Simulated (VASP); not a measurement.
Wanted: the native input for a VASP 6.6.1 run.

```
Task                   : single point
Functional             : RPBE
Potentials or basis    : VASP PAW PBE potentials, release 64 (Cr_pv)
Cutoff                 : 520 eV
k mesh                 : 16 × 16 × 16
Occupations            : fermi-dirac, width 0.05 eV
Spin                   : collinear spin, antiferromagnetic start
Starting moments       : [3.003, -3.003] μB
Dipole correction      : no
Further INCAR settings : ALGO = Normal; EDIFF = 1e-06; NBANDS = 23
```

The structure of Cr lies in POSCAR:

```
Cr
1.0
    0.0000000000      2.8058185975      2.8058185975
    2.8058185975      0.0000000000      2.8058185975
    2.8058185975      2.8058185975      0.0000000000
Cr
2
Direct
    0.1250000000      0.1250000000      0.1250000000
    0.8750000000      0.8750000000      0.8750000000
```

This isn't the form of Cr at room conditions, which is bcc.

The input as run:

INCAR

```
SYSTEM = Cr
PREC = Accurate
ENCUT = 520
EDIFF = 1E-6
ISMEAR = -1
SIGMA = 0.05
LREAL = .False.
LASPH = .True.
NELM = 150
ALGO = Normal
ISIF = 2
LWAVE = .False.
LCHARG = .False.
ISPIN = 2
MAGMOM = 3.003 -3.003
LORBIT = 11
LMAXMIX = 4
GGA = RP
NBANDS = 23
```

KPOINTS

```
regular mesh
0
Gamma
  16 16 16
  0 0 0
```

Potentials or basis: VASP PAW PBE potentials, release 64 (Cr_pv).

Command:

```sh
$ cat potpaw_PBE.64/Cr_pv/POTCAR > POTCAR
$ mpirun -np 1 vasp_std > vasp.out
```

Results of the run:

```
Pressure                                              : 0.1 GPa
Band gap on the k mesh                                : zero (filled and empty bands overlap)
Net moment                                            : 0.00 μB per cell
Site moments                                          : Cr +3.23, -3.23 μB
Valence electrons inside the program's atomic spheres : Cr 10.78
```

Caveat: an empty level that is flat over the whole mesh can mark a ghost state of the potentials, or a narrow d or f band; the antiferromagnetic order is the one typed at the start, and another may lie lower; the PAW data sets were made with another functional, which shifts forces and pressure a little.

Wall time 2.2 min on 1 thread of Intel(R) Xeon(R) 6975P-C (Granite Rapids), on a shared host, peak memory 0.32 GiB.
